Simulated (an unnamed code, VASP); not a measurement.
**SnS2 in VASP and in the unnamed code**

```
S Sn
1.0
     3.81129    0.00000    0.00000
    -1.90564    3.30067    0.00000
     0.00000    0.00000   31.91258
S Sn
2 1
Cartesian
  0.0000 2.2004 14.4721
  1.9056 1.1002 17.4405
  0.0000 0.0000 15.9563
```

Change from the starting cell: biaxial strain +0.040, atoms relaxed.

Alike in both runs: task relaxation of the atoms; functional PBE; dispersion D3(BJ); k mesh 12 × 12 × 1; occupations gaussian, width 0.02 eV; no spin polarisation.

|  | VASP | unnamed code |
| --- | --- | --- |
| version | VASP 6.6.1 | unnamed code |
| potentials or method | VASP PAW PBE potentials, release 64 (S, Sn_d) | scalar-relativistic, plane waves, PAW |
| plane-wave cutoff (eV) | 450 | 420 |
| valence electrons in the cell | 26 | 26 |

|  | VASP | unnamed code | unnamed code less VASP |
| --- | --- | --- | --- |
| gap on the k mesh at the Fermi level, each at its own relaxed structure (eV) | 1.63 | 1.62 | -0.007 |

The unnamed code's warnings: stress scf threshold loose.

Run times:

- unnamed code: 27 s of wall time on 1 thread of an Intel Xeon 6975P-C (Granite Rapids), started by `dft run input.yaml --threads 1 --pin off --max-ram 2560MiB --backend cpu --events-out ev --progress --plain --runs-dir out`.

Each run was timed once on a host shared with other jobs, which can slow it. The unnamed code's time covers its whole relaxation, of 5 steps. The unnamed code was a development build. These times show the scale of the cost.
